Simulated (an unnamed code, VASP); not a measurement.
**Two plane-wave programs on CaC2**

Contents of INCAR:

```
SYSTEM = CaC2
PREC = Accurate
ENCUT = 600
EDIFF = 1E-6
ISMEAR = 0
SIGMA = 0.05
LREAL = .FALSE.
LASPH = .TRUE.
NELM = 120
ALGO = Normal
ISIF = 2
LWAVE = .FALSE.
LCHARG = .FALSE.
GGA = CA
NBANDS = 16
GGA_COMPAT = .FALSE.
```

File KPOINTS:

```
regular mesh
0
G
  10 10 10
  0 0 0
```

The input POSCAR:

```
CaC2
1.0
   -1.8319488986      1.8319488986      3.1388106270
    1.8319488986     -1.8319488986      3.1388106270
    1.8319488986      1.8319488986     -3.1388106270
Ca C
1 2
Direct
    0.0000000000      0.0000000000      0.0000000000
    0.5996770466      0.5996770466      0.0000000000
    0.4003229534      0.4003229534      0.0000000000
```

Input for the unnamed code:

```yaml
crystal:
  lattice:
    - [-1.8319488986, 1.8319488986, 3.138810627]
    - [1.8319488986, -1.8319488986, 3.138810627]
    - [1.8319488986, 1.8319488986, -3.138810627]
  atoms:
    - { symbol: Ca, position: [0.0, 0.0, 0.0] }
    - { symbol: C, position: [0.5996770466, 0.5996770466, 0.0] }
    - { symbol: C, position: [0.4003229534, 0.4003229534, 0.0] }
basis:
  ecutwfc: 420
kpoints:
  mp_grid: { grid: [10, 10, 10] }
hamiltonian:
  xc: lda
scf:
  occupations: { method: gaussian, width: 0.05 }
output:
  forces: true
  stress: true
  eigenvalues: true
```

Change from the starting cell: strain -0.025 along x and y, +0.000 along z, atoms carried along.

Alike in both runs: task single point; functional LDA; k mesh 10 × 10 × 10; occupations gaussian, width 0.05 eV; no spin polarisation.

|  | VASP | unnamed code |
| --- | --- | --- |
| version | VASP 6.6.1 | unnamed code |
| potentials or method | VASP PAW LDA potentials, release 64 (Ca_sv, C) | scalar-relativistic, plane waves, PAW |
| plane-wave cutoff (eV) | 600 | 420 |
| valence electrons in the cell | 18 | 18 |

|  | VASP | unnamed code | unnamed code less VASP |
| --- | --- | --- | --- |
| gap on the k mesh at the Fermi level (eV) | 0.57 | 0.58 | +0.014 |
| least direct gap on the mesh (eV) | 1.83 | 1.84 | +0.014 |
| pressure (GPa) | 3.6 | 3.2 | -0.45 |
| traceless stress, the component that is largest in VASP (GPa) | -2.43 | -2.69 | -0.264 |
| rms of the force components (eV/Å) | 0.001 | 0.040 | +0.0396 |

LDA's correlation is that of Perdew and Zunger in VASP and of Perdew and Wang (1992) in the unnamed code. Atom by atom the forces differ by 0.041 eV/Å (rms over components).
